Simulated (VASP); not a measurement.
# MgS (I-4m2) in VASP: single point with HSE06

Aim: the single point of MgS with HSE06.

All numbers are computed with VASP 6.6.1; they aren't measurements. Logs are shortened: lines on timing, memory, paths and dates and some standing lists are left out, and cuts for length are marked.

## 1. The cell of the first run

It takes space group I-4m2 (No. 119, tetragonal). The conventional cell has a = 3.923 Å, b = 3.923 Å, c = 5.813 Å, α = 90.00°, β = 90.00°, γ = 90.00°. Mg (site symmetry -4m2) has 4 S at 2.44 Å within 3.2 Å. Within 3.2 Å of S (site symmetry -4m2) lie 4 Mg at 2.44 Å.

## 2. Single point, HSE06 (epitaxial xy strain -2.0%)

POSCAR

```
MgS
1.0
    0.0000000000      2.7742593044      2.9063722572
    2.7742593044      0.0000000000      2.9063722572
    2.7742593044      2.7742593044      0.0000000000
Mg S
1 1
Direct
    0.0000000000      0.0000000000      0.0000000000
    0.2500000000      0.2500000000      0.2500000000
```

INCAR.step1

```
PREC = Accurate ; ENCUT = 520
EDIFF = 1E-5 ; ISMEAR = 0
SIGMA = 0.01 ; LREAL = F
LASPH = T ; NELM = 100
ALGO = Normal ; ISIF = 2
LWAVE = T ; LCHARG = F
GGA = PE ; NBANDS = 11
```

INCAR.step2

```
PREC = Accurate ; ENCUT = 520
EDIFF = 1E-6 ; ISMEAR = 0
SIGMA = 0.01 ; LREAL = F
LASPH = T ; NELM = 100
ALGO = Normal ; ISIF = 2
LWAVE = F ; LCHARG = F
GGA = PE ; LHFCALC = T
HFSCREEN = 0.2079 ; PRECFOCK = Normal
ISTART = 1 ; NBANDS = 11
```

KPOINTS

```
regular mesh
0
Gamma
  6 6 6
```

Potentials or basis: VASP PAW PBE potentials, release 64 (Mg, S).

Started as:

```sh
$ cat potpaw_PBE.64/Mg/POTCAR potpaw_PBE.64/S/POTCAR > POTCAR
$ cp INCAR.step1 INCAR
$ mpirun -np 1 vasp_std > vasp.out
$ cp INCAR.step2 INCAR
$ mpirun -np 1 vasp_std > vasp.out
```

OUTCAR:

```text
PREC = Accurate
   ENCUT = 520
   EDIFF = 1E-6
   ISMEAR = 0
   LREAL = F
   LASPH = T
   NELM = 100
   ISIF = 2
   GGA = PE
   LHFCALC = T
   HFSCREEN = 0.2079
   PRECFOCK = Normal
   ISTART = 1

 ion  position               nearest neighbor table
   1  0.000  0.000  0.000-   2 2.44   2 2.44   2 2.44   2 2.44
   2  0.250  0.250  0.250-   1 2.44   1 2.44   1 2.44   1 2.44

  LATTYP: Found a body centered tetragonal cell.
 ALAT       =     3.9233951338
 C/A-ratio  =     1.4815598012

  Lattice vectors:

 A1 = (  -2.7742593044,   0.0000000000,   2.9063722572)
 A2 = (   2.7742593044,   0.0000000000,   2.9063722572)
 A3 = (   0.0000000000,   2.7742593044,  -2.9063722572)

Analysis of symmetry for initial positions (statically):
=====================================================================
 Subroutine PRICEL returns:
 Original cell was already a primitive cell.

 Routine SETGRP: Setting up the symmetry group for a
 body centered tetragonal supercell.

 Subroutine GETGRP returns: Found  8 space group operations
 (whereof  8 operations were pure point group operations)
 out of a pool of 16 trial point group operations.

The static configuration has the point symmetry D_2d.

Analysis of symmetry for dynamics (positions and initial velocities):
=====================================================================
 Subroutine PRICEL returns:
 Original cell was already a primitive cell.

 Routine SETGRP: Setting up the symmetry group for a
 body centered tetragonal supercell.

 Subroutine GETGRP returns: Found  8 space group operations
 (whereof  8 operations were pure point group operations)
 out of a pool of 16 trial point group operations.

The dynamic configuration has the point symmetry D_2d.

 Subroutine INISYM returns: Found  8 space group operations
 (whereof  8 operations are pure point group operations),
 and found     1 'primitive' translations

----------------------------------------------------------------------------------------

                                     Primitive cell

  volume of cell :      44.7379

  direct lattice vectors                    reciprocal lattice vectors
     0.000000000  2.774259304  2.906372257    -0.180228286  0.180228286  0.172035774
     2.774259304  0.000000000  2.906372257     0.180228286 -0.180228286  0.172035774
     2.774259304  2.774259304  0.000000000     0.180228286  0.180228286 -0.172035774

  length of vectors
     4.017899250  4.017899250  3.923395134     0.307507362  0.307507362  0.307507362

  position of ions in fractional coordinates (direct lattice)
     0.000000000  0.000000000  0.000000000
     0.250000000  0.250000000  0.250000000

  ion indices of the primitive-cell ions
   primitive index   ion index
                 1           1
                 2           2

----------------------------------------------------------------------------------------

 KPOINTS: regular mesh

Automatic generation of k-mesh.
 Grid dimensions read from file:
 generate k-points for:    6    6    6

 Generating k-lattice:

  Cartesian coordinates                     Fractional coordinates (reciprocal lattice)
    -0.030038048  0.030038048  0.028672629     0.166666667 -0.000000000  0.000000000
     0.030038048 -0.030038048  0.028672629    -0.000000000  0.166666667  0.000000000
     0.030038048  0.030038048 -0.028672629     0.000000000  0.000000000  0.166666667

  Length of vectors
     0.051251227  0.051251227  0.051251227

  Shift w.r.t. Gamma in fractional coordinates (k-lattice)
     0.000000000  0.000000000  0.000000000

 Subroutine IBZKPT returns following result:
 ===========================================

 Found     30 irreducible k-points:

 Following reciprocal coordinates:
            Coordinates               Weight
  0.000000  0.000000  0.000000      1.000000
  0.166667  0.000000  0.000000      8.000000
  0.333333 -0.000000  0.000000      8.000000
  0.500000  0.000000  0.000000      4.000000
  0.166667  0.166667  0.000000      2.000000
  0.333333  0.166667  0.000000      8.000000
[... 16 lines left out ...]
  0.333333  0.000000  0.333333      4.000000
  0.500000  0.000000  0.333333     16.000000
 [... further k-points ...]
   k-points           NKPTS =     30   k-points in BZ     NKDIM =    216   number of bands    NBANDS=     11
   number of dos      NEDOS =    301   number of ions     NIONS =      2
   total plane-waves  NPLWV =  27000
   dimension x,y,z NGX =    30 NGY =   30 NGZ =   30
   dimension x,y,z NGXF=    60 NGYF=   60 NGZF=   60
   ions per type =               1   1
   NGX,Y,Z   is equivalent  to a cutoff of  12.41, 12.41, 12.71 a.u.
   NGXF,Y,Z  is equivalent  to a cutoff of  24.83, 24.83, 25.42 a.u.
 SYSTEM =  unknown system
   PREC   = accura    normal or accurate (medium, high low for compatibility)
   ISTART =      1    job   : 0-new  1-cont  2-samecut
   ICHARG =      0    charge: 1-file 2-atom 10-const
   ISPIN  =      1    spin polarized calculation?
   LNONCOLLINEAR =      F non collinear calculations
   LSORBIT =      F    spin-orbit coupling
   LASPH  =      T    aspherical Exc in radial PAW
   ENCUT  =  520.0 eV  38.22 Ry    6.18 a.u.   7.47  7.47  7.29*2*pi/ulx,y,z
   NELM   =    100;   NELMIN=  2; NELMDL=  0     # of ELM steps
   EDIFF  = 0.1E-05   stopping-criterion for ELM
   LREAL  =      F    real-space projection
   EDIFFG = 0.1E-04   stopping-criterion for IOM
   NSW    =      0    number of steps for IOM
   IBRION =     -1    ionic relax: 0-MD 1-quasi-New 2-CG
   NFREE  =      0    steps in history (QN), initial steepest desc. (CG)
   ISIF   =      2    stress and relaxation
   ISYM   =      3    0-nonsym 1-usesym 2-fastsym
   POTIM  = 0.5000    time-step for ionic-motion
   TEBEG  =    0.0;   TEEND  =   0.0 temperature during run
   PSTRESS=    0.0 pullay stress
   NELECT =       8.0000    total number of electrons
   NUPDOWN=      -1.0000    fix difference up-down
   EMIN   =  10.00;   EMAX   =-10.00  energy-range for DOS
   EFERMI =   0.00;   METHOD = LEGACY
   ISMEAR =     0;   SIGMA  =   0.01  broadening in eV -4-tet -1-fermi 0-gaus
   EFERMI_NEDOS =   21; number of points for ismear=-14 and -15
   IALGO  =     38    algorithm
   IMIX   =      1    mixing-type and parameters
     AMIX     =   0.40;   BMIX     =  1.00
     AMIX_MAG =   1.60;   BMIX_MAG =  1.00
  volume/ion in A,a.u.               =      22.37       150.95
  Fermi-wavevector in a.u.,A,eV,Ry     =   0.922316  1.742924 11.574023  0.850667
  Thomas-Fermi vector in A             =   2.047829
   LORBIT       =      0    0 simple, 1 ext, 2 COOP (PROOUT), +10 PAW based schemes
   GGA     = PE    functional components
   LHFCALC =     T    Hartree Fock is set to
   PRECFOCK=normal    Normal, Fast or Accurate (Low or Medium for compatibility)
   ENCUT4O =  -1.0   cutoff for four orbital integrals eV
   NKREDX  =     1    reduce k-point grid by
   NKREDY  =     1    reduce k-point grid by
   NKREDZ  =     1    reduce k-point grid by
   AEXX    =    0.2500 exact exchange contribution
   HFSCREEN=    0.2079 screening length (either q_TF or 0.3 A-1)
   HFSCREENC=   0.2079 screening length for correlation (either q_TF or 0.3 A-1)
   ENCUTFOCK=  -1.0 apply spherical cutoff to Coloumb kernel
   IVDW    =     0    specifies the selected vdW correction
   LEPSILON=     F    determine dielectric tensor
   LRPA    =     F    only Hartree local field effects (RPA)
 non-spin polarized calculation
 Gauss-broadening in eV      SIGMA  =   0.01
  energy-cutoff  :      520.00
  volume of cell :       44.74
 maximum number of plane-waves:      1227
 NGX is ok and might be reduce to    30

 number of electron       8.0000001 magnetization

 Free energy of the ion-electron system (eV)
  ---------------------------------------------------
  ext. energy  EPLUGINS =         0.00000000
  ---------------------------------------------------
  free energy    TOTEN  =        -9.83945454 eV

  energy without entropy =       -9.83945454  energy(sigma->0) =       -9.83945454

 E-fermi :   0.5445     XC(G=0):  -7.0641

 val. band max:        0.4693062886   @ k =   0.0000   0.0000   0.0000
 cond. band min:       4.9976827696   @ k =   0.0000   0.0000   0.0000
 fundamental gap:      4.5283764810
 Fermi energy:         0.5445035401

 k-point     1 :       0.0000    0.0000    0.0000
  band No.  band energies     occupation
      1     -12.0526      2.00000
      2       0.3305      2.00000
      3       0.4693      2.00000
      4       0.4693      2.00000
      5       4.9977      0.00000
      6       9.6201      0.00000
      7       9.6709      0.00000
      8       9.6709      0.00000
      9      12.2034      0.00000
     10      13.0720      0.00000
     11      15.0127      0.00000

 k-point     2 :       0.1667    0.0000    0.0000
  band No.  band energies     occupation
      1     -11.8811      2.00000
      2      -0.7114      2.00000
      3       0.2548      2.00000
      4       0.3928      2.00000
      5       6.0280      0.00000
      6       9.3640      0.00000
      7       9.8621      0.00000
      8       9.9877      0.00000
      9      11.7387      0.00000
     10      12.2727      0.00000
     11      14.5847      0.00000

 k-point     3 :       0.3333   -0.0000    0.0000
  band No.  band energies     occupation
      1     -11.4967      2.00000
      2      -2.3326      2.00000
      3       0.0295      2.00000
      4       0.2525      2.00000
      5       6.7154      0.00000
      6       9.3455      0.00000
      7       9.8184      0.00000
      8       9.9597      0.00000
      9      13.0095      0.00000
     10      13.0561      0.00000
     11      13.9924      0.00000
[... 267 lines left out ...]
 k-point    23 :       0.3333    0.0000    0.3333
  band No.  band energies     occupation
      1     -11.2936      2.00000
      2      -2.0427      2.00000
      3      -0.5520      2.00000
      4      -0.5331      2.00000
      5       6.1065      0.00000
      6       7.5547      0.00000
      7      11.3133      0.00000
      8      11.9581      0.00000
      9      12.6581      0.00000
     10      14.3722      0.00000
     11      17.4622      0.00000

 k-point    24 :       0.5000    0.0000    0.3333
  band No.  band energies     occupation
      1     -11.0736      2.00000
      2      -2.3930      2.00000
      3      -1.1155      2.00000
      4      -0.6274      2.00000
      5       5.9880      0.00000
      6       7.8748      0.00000
      7      11.3436      0.00000
      8      12.2301      0.00000
      9      13.7845      0.00000
     10      15.5102      0.00000
     11      16.7092      0.00000

 [... further k-points ...]
[... 5 lines left out ...]
  --------------------------------------------------------------------------------------
  -------------------------------------------------------------------------------------
  Total        0.2989716      0.2989716     -0.0417200      0.0000000      0.0000000      0.0000000
  in kB       10.7069367     10.7069367     -1.4941001      0.0000000      0.0000000      0.0000000
  external PRESSURE =       6.6399244 kB  Pullay stress =       0.0000000 kB

 VOLUME and BASIS-vectors are now :
 -----------------------------------------------------------------------------
  energy-cutoff  :      520.00
  volume of cell :       44.74
      direct lattice vectors                 reciprocal lattice vectors
     0.000000000  2.774259304  2.906372257    -0.180228286  0.180228286  0.172035774
     2.774259304  0.000000000  2.906372257     0.180228286 -0.180228286  0.172035774
     2.774259304  2.774259304  0.000000000     0.180228286  0.180228286 -0.172035774

 POSITION                                       TOTAL-FORCE (eV/Angst)
 -----------------------------------------------------------------------------------
      0.00000      0.00000      0.00000         0.000000      0.000000      0.000000
      1.38713      1.38713      1.45319        -0.000000     -0.000000     -0.000000
 -----------------------------------------------------------------------------------
    total drift:                                0.000000      0.000000      0.000000

  FREE ENERGIE OF THE ION-ELECTRON SYSTEM (eV)
  ---------------------------------------------------
  free  energy   TOTEN  =        -9.8394545440 eV

  energy  without entropy=       -9.8394545440  energy(sigma->0) =       -9.83945454
```

Wall time 39 min (1 thread of AMD EPYC 7R43 (Zen 3), shared host); peak memory 0.26 GiB.

Results:

| Quantity | Value |
| --- | --- |
| Free energy | -9.8395 eV |
| Pressure | 0.7 GPa |
| Band gap on the k mesh | 4.53 eV |

Stress tensor (GPa, compression positive):
```
 1.07  0.00  0.00
 0.00  1.07  0.00
 0.00  0.00 -0.15
```

Caveat: the cell differs from its parent crystal (epitaxial xy strain -2.0%); the structure was generated, so it needn't be the stable form of MgS; the PAW data sets were made with another functional, which shifts forces and pressure a little. A k mesh can miss the band edges.
